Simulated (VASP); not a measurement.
# Lu (Im-3m) in VASP: single point with HSE06

Aim: the single point of Lu with HSE06.

Program: VASP 6.6.1. These are calculated values, not measurements. Logs are shortened: lines on timing, memory, paths and dates and some standing lists are left out, and cuts for length are marked.

## Step 1: The cell of the first run

It takes space group Im-3m (No. 229, cubic). Conventional cell: a = 3.980 Å, b = 3.980 Å, c = 3.980 Å, α = 90.00°, β = 90.00°, γ = 90.00°. Lu (site symmetry m-3m) has 14 Lu at 3.45 to 3.98 Å within 4.5 Å.

This isn't the form of Lu at room conditions, which is hcp.

## Step 2: Single point, HSE06

Contents of POSCAR:

```
Lu
1.0
   -1.9901976986      1.9901976986      1.9901976986
    1.9901976986     -1.9901976986      1.9901976986
    1.9901976986      1.9901976986     -1.9901976986
Lu
1
Direct
    0.0000000000      0.0000000000      0.0000000000
```

Contents of INCAR.step1:

```
PREC     = Accurate       # precision mode
ENCUT    = 520            # plane-wave cutoff, eV
EDIFF    = 1E-5           # SCF threshold, eV
ISMEAR   = 0              # smearing method
SIGMA    = 0.05           # smearing width, eV
LREAL    = False          # projectors in reciprocal space
LASPH    = True           # aspherical terms in the spheres
NELM     = 60             # most SCF steps
ALGO     = Normal         # electronic algorithm
ISIF     = 2              # what is computed and relaxed
LWAVE    = True           # write WAVECAR
LCHARG   = False          # write CHGCAR
GGA      = PE             # functional
NBANDS   = 18             # bands
KPAR     = 4
```

Contents of INCAR.step2:

```
PREC     = Accurate       # precision mode
ENCUT    = 520            # plane-wave cutoff, eV
EDIFF    = 1E-6           # SCF threshold, eV
ISMEAR   = 0              # smearing method
SIGMA    = 0.05           # smearing width, eV
LREAL    = False          # projectors in reciprocal space
LASPH    = True           # aspherical terms in the spheres
NELM     = 60             # most SCF steps
ALGO     = Normal         # electronic algorithm
ISIF     = 2              # what is computed and relaxed
LWAVE    = False          # write WAVECAR
LCHARG   = False          # write CHGCAR
GGA      = PE             # functional
LHFCALC  = True           # exact exchange
HFSCREEN = 0.2079         # screening, 1/A
PRECFOCK = Normal       
ISTART   = 1            
NBANDS   = 18             # bands
KPAR     = 4
```

Contents of KPOINTS:

```
regular mesh
0
Gamma
  8 8 8
```

Potentials or basis: VASP PAW PBE potentials, release 64 (Lu).

Command:

```
cat potpaw_PBE.64/Lu/POTCAR > POTCAR
cp INCAR.step1 INCAR
mpirun -np 4 vasp_std > vasp.out
cp INCAR.step2 INCAR
mpirun -np 4 vasp_std > vasp.out
```

OUTCAR:

```text
PREC = Accurate
   ENCUT = 520
   EDIFF = 1E-6
   ISMEAR = 0
   LREAL = False
   LASPH = True
   NELM = 60
   ISIF = 2
   GGA = PE
   LHFCALC = True
   HFSCREEN = 0.2079
   PRECFOCK = Normal
   ISTART = 1

 ion  position               nearest neighbor table
   1  0.000  0.000  0.000-

  LATTYP: Found a body centered cubic cell.
 ALAT       =     3.9803953972

  Lattice vectors:

 A1 = (  -1.9901976986,   1.9901976986,   1.9901976986)
 A2 = (   1.9901976986,  -1.9901976986,   1.9901976986)
 A3 = (   1.9901976986,   1.9901976986,  -1.9901976986)

Analysis of symmetry for initial positions (statically):
=====================================================================
 Subroutine PRICEL returns:
 Original cell was already a primitive cell.

 Routine SETGRP: Setting up the symmetry group for a
 body centered cubic supercell.

 Subroutine GETGRP returns: Found 48 space group operations
 (whereof 48 operations were pure point group operations)
 out of a pool of 48 trial point group operations.

The static configuration has the point symmetry O_h .

Analysis of symmetry for dynamics (positions and initial velocities):
=====================================================================
 Subroutine PRICEL returns:
 Original cell was already a primitive cell.

 Routine SETGRP: Setting up the symmetry group for a
 body centered cubic supercell.

 Subroutine GETGRP returns: Found 48 space group operations
 (whereof 48 operations were pure point group operations)
 out of a pool of 48 trial point group operations.

The dynamic configuration has the point symmetry O_h .

 Subroutine INISYM returns: Found 48 space group operations
 (whereof 48 operations are pure point group operations),
 and found     1 'primitive' translations

----------------------------------------------------------------------------------------

                                     Primitive cell

  volume of cell :      31.5318

  direct lattice vectors                    reciprocal lattice vectors
    -1.990197699  1.990197699  1.990197699     0.000000000  0.251231323  0.251231323
     1.990197699 -1.990197699  1.990197699     0.251231323  0.000000000  0.251231323
     1.990197699  1.990197699 -1.990197699     0.251231323  0.251231323  0.000000000

  length of vectors
     3.447123531  3.447123531  3.447123531     0.355294744  0.355294744  0.355294744

  position of ions in fractional coordinates (direct lattice)
     0.000000000  0.000000000  0.000000000

  ion indices of the primitive-cell ions
   primitive index   ion index
                 1           1

----------------------------------------------------------------------------------------

 KPOINTS: regular mesh

Automatic generation of k-mesh.
 Grid dimensions read from file:
 generate k-points for:    8    8    8

 Generating k-lattice:

  Cartesian coordinates                     Fractional coordinates (reciprocal lattice)
     0.000000000  0.031403915  0.031403915     0.125000000  0.000000000  0.000000000
     0.031403915  0.000000000  0.031403915     0.000000000  0.125000000  0.000000000
     0.031403915  0.031403915  0.000000000     0.000000000  0.000000000  0.125000000

  Length of vectors
     0.044411843  0.044411843  0.044411843

  Shift w.r.t. Gamma in fractional coordinates (k-lattice)
     0.000000000  0.000000000  0.000000000

 Subroutine IBZKPT returns following result:
 ===========================================

 Found     29 irreducible k-points:

 Following reciprocal coordinates:
            Coordinates               Weight
  0.000000  0.000000  0.000000      1.000000
  0.125000  0.000000  0.000000     12.000000
  0.250000  0.000000  0.000000     12.000000
  0.375000  0.000000  0.000000     12.000000
  0.500000  0.000000  0.000000      6.000000
  0.125000  0.125000  0.000000     24.000000
[... 16 lines left out ...]
 -0.250000  0.250000  0.250000      6.000000
 -0.375000  0.375000  0.250000     24.000000
 [... further k-points ...]
   k-points           NKPTS =     29   k-points in BZ     NKDIM =    512   number of bands    NBANDS=     18
   number of dos      NEDOS =    301   number of ions     NIONS =      1
   total plane-waves  NPLWV =  21952
   dimension x,y,z NGX =    28 NGY =   28 NGZ =   28
   dimension x,y,z NGXF=    56 NGYF=   56 NGZF=   56
   ions per type =               1
   NGX,Y,Z   is equivalent  to a cutoff of  13.50, 13.50, 13.50 a.u.
   NGXF,Y,Z  is equivalent  to a cutoff of  27.01, 27.01, 27.01 a.u.
 SYSTEM =  unknown system
   PREC   = accura    normal or accurate (medium, high low for compatibility)
   ISTART =      1    job   : 0-new  1-cont  2-samecut
   ICHARG =      0    charge: 1-file 2-atom 10-const
   ISPIN  =      1    spin polarized calculation?
   LNONCOLLINEAR =      F non collinear calculations
   LSORBIT =      F    spin-orbit coupling
   LASPH  =      T    aspherical Exc in radial PAW
   ENCUT  =  520.0 eV  38.22 Ry    6.18 a.u.   6.41  6.41  6.41*2*pi/ulx,y,z
   NELM   =     60;   NELMIN=  2; NELMDL=  0     # of ELM steps
   EDIFF  = 0.1E-05   stopping-criterion for ELM
   LREAL  =      F    real-space projection
   EDIFFG = 0.1E-04   stopping-criterion for IOM
   NSW    =      0    number of steps for IOM
   IBRION =     -1    ionic relax: 0-MD 1-quasi-New 2-CG
   NFREE  =      0    steps in history (QN), initial steepest desc. (CG)
   ISIF   =      2    stress and relaxation
   ISYM   =      3    0-nonsym 1-usesym 2-fastsym
   POTIM  = 0.5000    time-step for ionic-motion
   TEBEG  =    0.0;   TEEND  =   0.0 temperature during run
   PSTRESS=    0.0 pullay stress
   NELECT =      25.0000    total number of electrons
   NUPDOWN=      -1.0000    fix difference up-down
   EMIN   =  10.00;   EMAX   =-10.00  energy-range for DOS
   EFERMI =   0.00;   METHOD = LEGACY
   ISMEAR =     0;   SIGMA  =   0.05  broadening in eV -4-tet -1-fermi 0-gaus
   EFERMI_NEDOS =   21; number of points for ismear=-14 and -15
   IALGO  =     38    algorithm
   IMIX   =      1    mixing-type and parameters
     AMIX     =   0.40;   BMIX     =  1.00
     AMIX_MAG =   1.60;   BMIX_MAG =  1.00
  volume/ion in A,a.u.               =      31.53       212.79
  Fermi-wavevector in a.u.,A,eV,Ry     =   1.515207  2.863326 31.236964  2.295852
  Thomas-Fermi vector in A             =   2.624762
   LORBIT       =      0    0 simple, 1 ext, 2 COOP (PROOUT), +10 PAW based schemes
   GGA     = PE    functional components
   LHFCALC =     T    Hartree Fock is set to
   PRECFOCK=normal    Normal, Fast or Accurate (Low or Medium for compatibility)
   ENCUT4O =  -1.0   cutoff for four orbital integrals eV
   NKREDX  =     1    reduce k-point grid by
   NKREDY  =     1    reduce k-point grid by
   NKREDZ  =     1    reduce k-point grid by
   AEXX    =    0.2500 exact exchange contribution
   HFSCREEN=    0.2079 screening length (either q_TF or 0.3 A-1)
   HFSCREENC=   0.2079 screening length for correlation (either q_TF or 0.3 A-1)
   ENCUTFOCK=  -1.0 apply spherical cutoff to Coloumb kernel
   IVDW    =     0    specifies the selected vdW correction
   LEPSILON=     F    determine dielectric tensor
   LRPA    =     F    only Hartree local field effects (RPA)
 non-spin polarized calculation
 Gauss-broadening in eV      SIGMA  =   0.05
  energy-cutoff  :      520.00
  volume of cell :       31.53
 maximum number of plane-waves:       887
 NGX is ok and might be reduce to    28

 number of electron      25.0000009 magnetization

 Free energy of the ion-electron system (eV)
  ---------------------------------------------------
  ext. energy  EPLUGINS =         0.00000000
  ---------------------------------------------------
  free energy    TOTEN  =        -4.84740629 eV

  energy without entropy =       -4.84334717  energy(sigma->0) =       -4.84537673

 E-fermi :   2.0979     XC(G=0):  -8.4922

 val. band max:        2.0796385327   @ k =   0.3750   0.1250   0.0000
 cond. band min:       2.1005394263   @ k =   0.5000   0.0000   0.0000
 fundamental gap:      0.0209008936
 Fermi energy:         2.0978971142

 k-point     1 :       0.0000    0.0000    0.0000
  band No.  band energies     occupation
      1     -57.8038      2.00000
      2     -26.8840      2.00000
      3     -26.8840      2.00000
      4     -26.8840      2.00000
      5      -6.3356      2.00000
      6      -6.3356      2.00000
[... 10 lines left out ...]
     17       6.9353      0.00000
     18      14.0098      0.00000

 k-point     2 :       0.1250    0.0000    0.0000
  band No.  band energies     occupation
      1     -57.7999      2.00000
      2     -26.9499      2.00000
      3     -26.9038      2.00000
      4     -26.8844      2.00000
      5      -6.3329      2.00000
      6      -6.3294      2.00000
[... 10 lines left out ...]
     17       6.9278      0.00000
     18      14.3700      0.00000

 k-point     3 :       0.2500    0.0000    0.0000
  band No.  band energies     occupation
      1     -57.7907      2.00000
      2     -27.1042      2.00000
      3     -26.9513      2.00000
      4     -26.8855      2.00000
      5      -6.3282      2.00000
      6      -6.3142      2.00000
[... 10 lines left out ...]
     17       7.0310      0.00000
     18      13.8158      0.00000

 k-point     4 :       0.3750    0.0000    0.0000
  band No.  band energies     occupation
      1     -57.7815      2.00000
      2     -27.2518      2.00000
      3     -26.9984      2.00000
      4     -26.8865      2.00000
      5      -6.3273      2.00000
      6      -6.3133      2.00000
[... 375 lines left out ...]
      4     -27.0923      2.00000
      5      -6.3153      2.00000
      6      -6.2924      2.00000
[... 10 lines left out ...]
     17       7.7769      0.00000
     18      12.0646      0.00000

 k-point    23 :      -0.2500    0.2500    0.2500
  band No.  band energies     occupation
      1     -57.7794      2.00000
      2     -27.1149      2.00000
      3     -27.0241      2.00000
      4     -27.0241      2.00000
      5      -6.3112      2.00000
      6      -6.3076      2.00000
[... 10 lines left out ...]
     17       7.2067      0.00000
     18      12.7051      0.00000

 k-point    24 :      -0.3750    0.3750    0.2500
  band No.  band energies     occupation
      1     -57.7715      2.00000
      2     -27.1999      2.00000
      3     -27.0749      2.00000
      4     -27.0380      2.00000
      5      -6.3254      2.00000
      6      -6.3084      2.00000
[... 10 lines left out ...]
     17       7.9730      0.00000
     18      12.1224      0.00000

 [... further k-points ...]
[... 5 lines left out ...]
  --------------------------------------------------------------------------------------
  -------------------------------------------------------------------------------------
  Total        0.0355283      0.0355283      0.0355283     -0.0000000      0.0000000     -0.0000000
  in kB        1.8052479      1.8052479      1.8052479     -0.0000000      0.0000000     -0.0000000
  external PRESSURE =       1.8052479 kB  Pullay stress =       0.0000000 kB

 VOLUME and BASIS-vectors are now :
 -----------------------------------------------------------------------------
  energy-cutoff  :      520.00
  volume of cell :       31.53
      direct lattice vectors                 reciprocal lattice vectors
    -1.990197699  1.990197699  1.990197699     0.000000000  0.251231323  0.251231323
     1.990197699 -1.990197699  1.990197699     0.251231323  0.000000000  0.251231323
     1.990197699  1.990197699 -1.990197699     0.251231323  0.251231323  0.000000000

 POSITION                                       TOTAL-FORCE (eV/Angst)
 -----------------------------------------------------------------------------------
      0.00000      0.00000      0.00000        -0.000000      0.000000     -0.000000
 -----------------------------------------------------------------------------------
    total drift:                                0.000000      0.000000      0.000003

  FREE ENERGIE OF THE ION-ELECTRON SYSTEM (eV)
  ---------------------------------------------------
  free  energy   TOTEN  =        -4.8474062882 eV

  energy  without entropy=       -4.8433471719  energy(sigma->0) =       -4.84537673
```

Wall time 52 min (4 MPI ranks of Intel Xeon Platinum 8488C (Sapphire Rapids), shared host); peak memory 0.28 GiB.

What came out:

```yaml
Free_energy: -4.8474 eV
Pressure: 0.2 GPa
Band_gap_on_the_k_mesh: zero (an odd number of electrons rules out a gap without spin polarisation)
```

Caveat: the PAW data sets were made with another functional, which shifts forces and pressure a little; spin-orbit coupling is left out, which moves the levels of the heavy elements.

The gap in the log of VASP goes by the Fermi energy; the results here count the filled bands.